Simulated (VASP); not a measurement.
## InPtSe: single point with LDA

The system is InPtSe.

```
Pt In Se
1.0
     6.12071    0.00000    0.00000
     0.00000    6.12071    0.00000
     0.00000    0.00000    6.12071
Pt In Se
4 4 4
Direct
  0.00010 0.00010 0.00010
  0.49990 0.99990 0.50010
  0.50010 0.49990 0.99990
  0.99990 0.50010 0.49990
  0.62080 0.62080 0.62080
  0.87920 0.37920 0.12080
  0.12080 0.87920 0.37920
  0.37920 0.12080 0.87920
  0.37890 0.37890 0.37890
  0.12110 0.62110 0.87890
  0.87890 0.12110 0.62110
  0.62110 0.87890 0.12110
```

```json
{
  "Program": "VASP 6.6.1",
  "Task": "single point",
  "Functional": "LDA",
  "Potentials or basis": "VASP PAW LDA potentials, release 64 (Pt, In_d, Se)",
  "Cutoff": "520 eV",
  "k mesh": "4 × 4 × 4",
  "Occupations": "tetrahedron",
  "Spin": "no spin polarisation"
}
```

* Pressure: 10.1 GPa
* Largest force: 2.058 eV/Å
* Band gap on the k mesh: zero (bands 58 and 59 overlap by 0.33 eV)

Forces in eV/Å, atoms in the order of the input:
```
Pt  -1.188 -1.188 -1.188
Pt   1.188  1.188 -1.188
Pt  -1.188  1.188  1.188
Pt   1.188 -1.188  1.188
In   0.107  0.107  0.107
In  -0.107 -0.107  0.107
In   0.107 -0.107 -0.107
In  -0.107  0.107 -0.107
Se  -0.568 -0.568 -0.568
Se   0.568  0.568 -0.568
Se  -0.568  0.568  0.568
Se   0.568 -0.568  0.568
```

Levels at points of the mesh, in eV from the Fermi level:
```csv
k point,band 55,band 56,band 57,band 58,band 59,band 60,band 61,band 62
"(0.00, 0.00, 0.00)",-1.31,-1.31,-1.31,0.25,0.25,0.25,1.67,1.67
"(0.50, 0.00, 0.00)",-0.97,-0.97,-0.50,-0.50,-0.08,-0.08,1.91,1.91
"(0.50, 0.50, 0.00)",-1.08,-1.08,-0.02,-0.02,0.39,0.39,2.89,2.89
"(0.50, 0.50, 0.50)",-0.56,-0.56,0.14,0.14,0.14,0.14,2.14,2.14
```

It took 3.1 min on 1 thread of Intel(R) Xeon(R) Platinum 8259CL CPU @ 2.50GHz (Skylake/Cascade Lake) (shared host), peak memory 0.35 GiB.

Caveat: the cell stands under pressure; spin-orbit coupling is left out, which moves the levels of the heavy elements; forces of over 1 eV/Å act on the atoms, so gaps and moduli don't describe the material at rest; tetrahedron occupations give inexact forces and stress in metals.
